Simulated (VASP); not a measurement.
# Al2H (Cm) in VASP: single point with PBE

Aim: the single point of Al2H with PBE.

Everything below comes from runs of VASP 6.6.1. Logs are shortened: lines on timing, memory, paths and dates and some standing lists are left out, and cuts for length are marked.

### Step 1. The cell of the first run

It takes space group Cm (No. 8, monoclinic). Conventional cell: a = 5.076 Å, b = 2.938 Å, c = 4.925 Å, α = 90.00°, β = 90.85°, γ = 90.00°. Within 3.2 Å of Al (site symmetry m) lie 3 H at 2.45 to 2.53 Å and 12 Al at 2.83 to 3.17 Å. Al (site symmetry m) has 3 H at 1.87 to 1.89 Å within 2.5 Å. H (site symmetry m) has 6 Al at 1.87 to 2.53 Å within 2.6 Å.

The cell was generated, and may not be a known phase.

### Step 2. Single point, PBE

INCAR

```
PREC = Accurate
ENCUT = 500
EDIFF = 1E-6
ISMEAR = 0
SIGMA = 0.1
LREAL = F
LASPH = T
NELM = 120
ALGO = Normal
ISIF = 2
LWAVE = F
LCHARG = T
GGA = PE
LELF = T
LVHAR = T
NBANDS = 10
GGA_COMPAT = F
```

KPOINTS

```
Automatic mesh
0
Gamma
  6 6 4
```

POSCAR

```
Al2H
1.0
    2.5377988749     -1.4688646310      0.0000000000
    2.5377988749      1.4688646310      0.0000000000
   -0.0734368391      0.0000000000      4.9248402913
Al H
2 1
Direct
    0.6929638905      0.6929638905      0.5202650227
    0.0291283161      0.0291283161      0.9829601353
    0.3679078034      0.3679078034      0.1467748320
```

Potentials or basis: VASP PAW PBE potentials, release 64 (Al, H).

Started as:

```
> cat potpaw_PBE.64/Al/POTCAR potpaw_PBE.64/H/POTCAR > POTCAR
> mpirun -np 1 vasp_std > vasp.out
```

OUTCAR:

```text
PREC = Accurate
   ENCUT = 500
   EDIFF = 1E-6
   ISMEAR = 0
   LREAL = F
   LASPH = T
   NELM = 120
   ISIF = 2
   GGA = PE

 ion  position               nearest neighbor table
   1  0.693  0.693  0.520-   2 2.83   2 2.85   2 2.85   2 3.13   2 3.13   2 3.17
   2  0.029  0.029  0.983-   3 1.87   3 1.87   3 1.89   1 2.83   1 2.85   1 2.85   1 3.13   1 3.13
                             1 3.17
   3  0.368  0.368  0.147-   2 1.87   2 1.87   2 1.89

  LATTYP: Found a base centered monoclinic cell.
 ALAT       =     5.0755977498
 B/A-ratio  =     0.5787947365
 C/A-ratio  =     0.9704054637
 COS(beta)  =    -0.0149098593

  Lattice vectors:

 A1 = (   2.5377988749,  -1.4688646310,   0.0000000000)
 A2 = (   2.5377988749,   1.4688646310,   0.0000000000)
 A3 = (  -0.0734368391,   0.0000000000,   4.9248402913)

Analysis of symmetry for initial positions (statically):
=====================================================================
 Subroutine PRICEL returns:
 Original cell was already a primitive cell.

 Routine SETGRP: Setting up the symmetry group for a
 base centered monoclinic supercell.

 Subroutine GETGRP returns: Found  2 space group operations
 (whereof  2 operations were pure point group operations)
 out of a pool of  4 trial point group operations.

The static configuration has the point symmetry C_1h.

Analysis of symmetry for dynamics (positions and initial velocities):
=====================================================================
 Subroutine PRICEL returns:
 Original cell was already a primitive cell.

 Routine SETGRP: Setting up the symmetry group for a
 base centered monoclinic supercell.

 Subroutine GETGRP returns: Found  2 space group operations
 (whereof  2 operations were pure point group operations)
 out of a pool of  4 trial point group operations.

The dynamic configuration has the point symmetry C_1h.

 Subroutine INISYM returns: Found  2 space group operations
 (whereof  2 operations are pure point group operations),
 and found     1 'primitive' translations

----------------------------------------------------------------------------------------

                                     Primitive cell

  volume of cell :      36.7165

  direct lattice vectors                    reciprocal lattice vectors
     2.537798875 -1.468864631  0.000000000     0.197021129 -0.340398965  0.002937884
     2.537798875  1.468864631  0.000000000     0.197021129  0.340398965  0.002937884
    -0.073436839  0.000000000  4.924840291     0.000000000  0.000000000  0.203052270

  length of vectors
     2.932232329  2.932232329  4.925387788     0.393315919  0.393315919  0.203052270

  position of ions in fractional coordinates (direct lattice)
     0.692963891  0.692963891  0.520265023
     0.029128316  0.029128316  0.982960135
     0.367907803  0.367907803  0.146774832

  ion indices of the primitive-cell ions
   primitive index   ion index
                 1           1
                 2           2
                 3           3

----------------------------------------------------------------------------------------

 KPOINTS: Automatic mesh

Automatic generation of k-mesh.
 Grid dimensions read from file:
 generate k-points for:    6    6    4

 Generating k-lattice:

  Cartesian coordinates                     Fractional coordinates (reciprocal lattice)
     0.032836855 -0.056733161  0.000489647     0.166666667  0.000000000 -0.000000000
     0.032836855  0.056733161  0.000489647     0.000000000  0.166666667 -0.000000000
     0.000000000  0.000000000  0.050763067     0.000000000  0.000000000  0.250000000

  Length of vectors
     0.065552653  0.065552653  0.050763067

  Shift w.r.t. Gamma in fractional coordinates (k-lattice)
     0.000000000  0.000000000  0.000000000

 Subroutine IBZKPT returns following result:
 ===========================================

 Found     47 irreducible k-points:

 Following reciprocal coordinates:
            Coordinates               Weight
  0.000000  0.000000  0.000000      1.000000
  0.166667  0.000000 -0.000000      4.000000
  0.333333  0.000000 -0.000000      4.000000
  0.500000  0.000000 -0.000000      2.000000
  0.166667  0.166667 -0.000000      2.000000
  0.333333  0.166667 -0.000000      4.000000
[... 16 lines left out ...]
 -0.333333  0.166667  0.250000      4.000000
 -0.166667  0.166667  0.250000      4.000000
 [... further k-points ...]
   k-points           NKPTS =     47   k-points in BZ     NKDIM =     47   number of bands    NBANDS=     10
   number of dos      NEDOS =    301   number of ions     NIONS =      3
   total plane-waves  NPLWV =  20736
   dimension x,y,z NGX =    24 NGY =   24 NGZ =   36
   dimension x,y,z NGXF=    48 NGYF=   48 NGZF=   72
   ions per type =               2   1
   NGX,Y,Z   is equivalent  to a cutoff of  13.61, 13.61, 12.15 a.u.
   NGXF,Y,Z  is equivalent  to a cutoff of  27.21, 27.21, 24.30 a.u.
 SYSTEM =  unknown system
   PREC   = accura    normal or accurate (medium, high low for compatibility)
   ISTART =      0    job   : 0-new  1-cont  2-samecut
   ICHARG =      2    charge: 1-file 2-atom 10-const
   ISPIN  =      1    spin polarized calculation?
   LNONCOLLINEAR =      F non collinear calculations
   LSORBIT =      F    spin-orbit coupling
   LASPH  =      T    aspherical Exc in radial PAW
   ENCUT  =  500.0 eV  36.75 Ry    6.06 a.u.   5.35  5.35  8.98*2*pi/ulx,y,z
   NELM   =    120;   NELMIN=  2; NELMDL= -5     # of ELM steps
   EDIFF  = 0.1E-05   stopping-criterion for ELM
   LREAL  =      F    real-space projection
   EDIFFG = 0.1E-04   stopping-criterion for IOM
   NSW    =      0    number of steps for IOM
   IBRION =     -1    ionic relax: 0-MD 1-quasi-New 2-CG
   NFREE  =      0    steps in history (QN), initial steepest desc. (CG)
   ISIF   =      2    stress and relaxation
   ISYM   =      2    0-nonsym 1-usesym 2-fastsym
   POTIM  = 0.5000    time-step for ionic-motion
   TEBEG  =    0.0;   TEEND  =   0.0 temperature during run
   PSTRESS=    0.0 pullay stress
   NELECT =       7.0000    total number of electrons
   NUPDOWN=      -1.0000    fix difference up-down
   EMIN   =  10.00;   EMAX   =-10.00  energy-range for DOS
   EFERMI =   0.00;   METHOD = LEGACY
   ISMEAR =     0;   SIGMA  =   0.10  broadening in eV -4-tet -1-fermi 0-gaus
   EFERMI_NEDOS =   21; number of points for ismear=-14 and -15
   IALGO  =     38    algorithm
   IMIX   =      4    mixing-type and parameters
     AMIX     =   0.40;   BMIX     =  1.00
     AMIX_MAG =   1.60;   BMIX_MAG =  1.00
  volume/ion in A,a.u.               =      12.24        82.59
  Fermi-wavevector in a.u.,A,eV,Ry     =   0.942223  1.780544 12.079043  0.887785
  Thomas-Fermi vector in A             =   2.069812
   LORBIT       =      0    0 simple, 1 ext, 2 COOP (PROOUT), +10 PAW based schemes
   GGA     = PE    functional components
   LHFCALC =     F    Hartree Fock is set to
   AEXX    =    0.0000 exact exchange contribution
   IVDW    =     0    specifies the selected vdW correction
   LEPSILON=     F    determine dielectric tensor
   LRPA    =     F    only Hartree local field effects (RPA)
 non-spin polarized calculation
 Gauss-broadening in eV      SIGMA  =   0.10
  energy-cutoff  :      500.00
  volume of cell :       36.72
 maximum number of plane-waves:       949
 NGX is ok and might be reduce to    24
   NGX = 11   NGY = 11   NGZ = 17

 number of electron       7.0000001 magnetization

 Free energy of the ion-electron system (eV)
  ---------------------------------------------------
  ext. energy  EPLUGINS =         0.00000000
  ---------------------------------------------------
  free energy    TOTEN  =       -10.12561673 eV

  energy without entropy =      -10.12004671  energy(sigma->0) =      -10.12283172

 E-fermi :   7.5146     XC(G=0): -10.1489

 val. band max:        7.4704297196   @ k =  -0.3333  -0.0000   0.2500
 cond. band min:       7.5430275910   @ k =  -0.3333   0.3333   0.0000
 fundamental gap:      0.0725978713
 Fermi energy:         7.5146145072

 k-point     1 :       0.0000    0.0000    0.0000
  band No.  band energies     occupation
      1      -4.5082      2.00000
      2       1.0567      2.00000
      3       2.6219      2.00000
      4      14.7191      0.00000
      5      17.0921      0.00000
      6      17.1739      0.00000
      7      17.2123      0.00000
      8      17.2412      0.00000
      9      18.4350      0.00000
     10      19.6972      0.00000

 k-point     2 :       0.1667    0.0000   -0.0000
  band No.  band energies     occupation
      1      -3.9000      2.00000
      2       1.6113      2.00000
      3       3.2356      2.00000
      4      10.8012      0.00000
      5      14.1098      0.00000
      6      14.4410      0.00000
      7      16.8071      0.00000
      8      17.2746      0.00000
      9      18.6049      0.00000
     10      19.1801      0.00000

 k-point     3 :       0.3333    0.0000   -0.0000
  band No.  band energies     occupation
      1      -2.1340      2.00000
      2       3.0127      2.00000
      3       5.0130      2.00000
      4       6.1422      2.00000
      5      10.6048      0.00000
      6      12.2755      0.00000
      7      12.7797      0.00000
      8      13.8676      0.00000
      9      17.6789      0.00000
     10      18.1287      0.00000

 k-point     4 :       0.5000    0.0000   -0.0000
  band No.  band energies     occupation
      1      -0.1154      2.00000
      2       2.0756      2.00000
      3       5.7957      2.00000
      4       7.5974      0.24178
      5       7.9534      0.00000
      6       8.5046      0.00000
      7      12.2263      0.00000
      8      13.0618      0.00000
      9      17.1705      0.00000
     10      17.7508      0.00000

 k-point     5 :       0.1667    0.1667   -0.0000
  band No.  band energies     occupation
      1      -3.8972      2.00000
      2       1.6134      2.00000
      3       3.2395      2.00000
      4      10.8053      0.00000
      5      14.1721      0.00000
      6      14.3773      0.00000
      7      16.7682      0.00000
      8      17.4411      0.00000
      9      18.5610      0.00000
     10      19.1282      0.00000

 k-point     6 :       0.3333    0.1667   -0.0000
  band No.  band energies     occupation
      1      -2.7032      2.00000
      2       2.6461      2.00000
      3       4.4547      2.00000
      4       8.1570      0.00000
      5       9.4627      0.00000
      6      13.3447      0.00000
      7      14.5976      0.00000
      8      15.1241      0.00000
      9      15.4007      0.00000
     10      18.7544      0.00000
[... 183 lines left out ...]
 k-point    21 :       0.3333    0.1667    0.2500
  band No.  band energies     occupation
      1      -2.4145      2.00000
      2       1.0291      2.00000
      3       6.4763      2.00000
      4       8.6583      0.00000
      5       9.7900      0.00000
      6      12.0238      0.00000
      7      12.7465      0.00000
      8      15.3316      0.00000
      9      17.1146      0.00000
     10      18.0137      0.00000

 k-point    22 :       0.5000    0.1667    0.2500
  band No.  band energies     occupation
      1      -0.3044      2.00000
      2       3.0361      2.00000
      3       4.4640      2.00000
      4       7.2612      1.99966
      5       8.2259      0.00000
      6       9.8061      0.00000
      7      11.2977      0.00000
      8      13.1580      0.00000
      9      16.1379      0.00000
     10      17.7459      0.00000

 k-point    23 :      -0.3333    0.1667    0.2500
  band No.  band energies     occupation
      1      -0.3320      2.00000
      2       2.9746      2.00000
      3       4.8673      2.00000
      4       6.7220      2.00000
      5       8.2911      0.00000
      6       9.7575      0.00000
      7      11.3492      0.00000
      8      13.3846      0.00000
      9      16.1543      0.00000
     10      18.1148      0.00000

 k-point    24 :      -0.1667    0.1667    0.2500
  band No.  band energies     occupation
      1      -2.4378      2.00000
      2       1.0735      2.00000
      3       6.3959      2.00000
      4       8.7175      0.00000
      5       9.8005      0.00000
      6      11.8649      0.00000
      7      12.6539      0.00000
      8      15.4349      0.00000
      9      17.1756      0.00000
     10      18.2791      0.00000

 [... further k-points ...]

------------------------ aborting loop because EDIFF is reached ----------------------------------------

  FORCE on cell =-STRESS in cart. coord.  units (eV):
  Direction    XX          YY          ZZ          XY          YZ          ZX
  --------------------------------------------------------------------------------------
  -------------------------------------------------------------------------------------
  Total       -0.4232163     -0.3035887      0.7643266      0.0000000      0.0000000      0.0072667
  in kB      -18.4676578    -13.2475365     33.3525045      0.0000000      0.0000000      0.3170951
  external PRESSURE =       0.5457701 kB  Pullay stress =       0.0000000 kB

 VOLUME and BASIS-vectors are now :
 -----------------------------------------------------------------------------
  energy-cutoff  :      500.00
  volume of cell :       36.72
      direct lattice vectors                 reciprocal lattice vectors
     2.537798875 -1.468864631  0.000000000     0.197021129 -0.340398965  0.002937884
     2.537798875  1.468864631  0.000000000     0.197021129  0.340398965  0.002937884
    -0.073436839  0.000000000  4.924840291     0.000000000  0.000000000  0.203052270

 POSITION                                       TOTAL-FORCE (eV/Angst)
 -----------------------------------------------------------------------------------
      3.47900      0.00000      2.56222        -0.008290      0.000000      0.138051
      0.07566      0.00000      4.84092         0.039751      0.000000     -0.190840
      1.85657      0.00000      0.72284        -0.031461      0.000000      0.052789
 -----------------------------------------------------------------------------------
    total drift:                                0.000047     -0.000000     -0.000005

  FREE ENERGIE OF THE ION-ELECTRON SYSTEM (eV)
  ---------------------------------------------------
  free  energy   TOTEN  =       -10.1256167334 eV

  energy  without entropy=      -10.1200467069  energy(sigma->0) =      -10.12283172
```

Run time: 17 s. Hardware: 1 thread of Intel Xeon 8259CL, shared host; peak memory 0.15 GiB.

What came out:

| Item | Value |
| --- | --- |
| Free energy | -10.1256 eV |
| Pressure | 0.1 GPa |
| Largest force | 0.195 eV/Å |
| Band gap on the k mesh | zero (an odd number of electrons rules out a gap without spin polarisation) |

Forces in eV/Å, atoms in the order of the input:
```
Al  -0.008  0.000  0.138
Al   0.040  0.000 -0.191
H   -0.031  0.000  0.053
```

Levels at points of the mesh, in eV from the Fermi level:
| k point | band 1 | band 2 | band 3 | band 4 | band 5 | band 6 |
| --- | --- | --- | --- | --- | --- | --- |
| (0.00, 0.00, 0.00) | -12.02 | -6.46 | -4.89 | 7.20 | 9.58 | 9.66 |
| (0.50, 0.00, 0.00) | -7.63 | -5.44 | -1.72 | 0.08 | 0.44 | 0.99 |
| (0.50, 0.50, 0.00) | -7.60 | -5.42 | -1.75 | 0.07 | 0.60 | 0.89 |
| (0.00, 0.00, 0.50) | -11.26 | -9.38 | 0.55 | 2.31 | 8.68 | 10.43 |
| (0.50, 0.00, 0.50) | -7.27 | -4.23 | -3.92 | -3.44 | 4.15 | 5.69 |
| (0.50, 0.50, 0.50) | -7.24 | -4.20 | -3.87 | -3.48 | 4.18 | 5.63 |

Caveat: the k points lie up to 0.41 Å⁻¹ apart, too coarse for converged energies and pressures of a metal.

The gap in the log of VASP goes by the Fermi energy; the results here count the filled bands.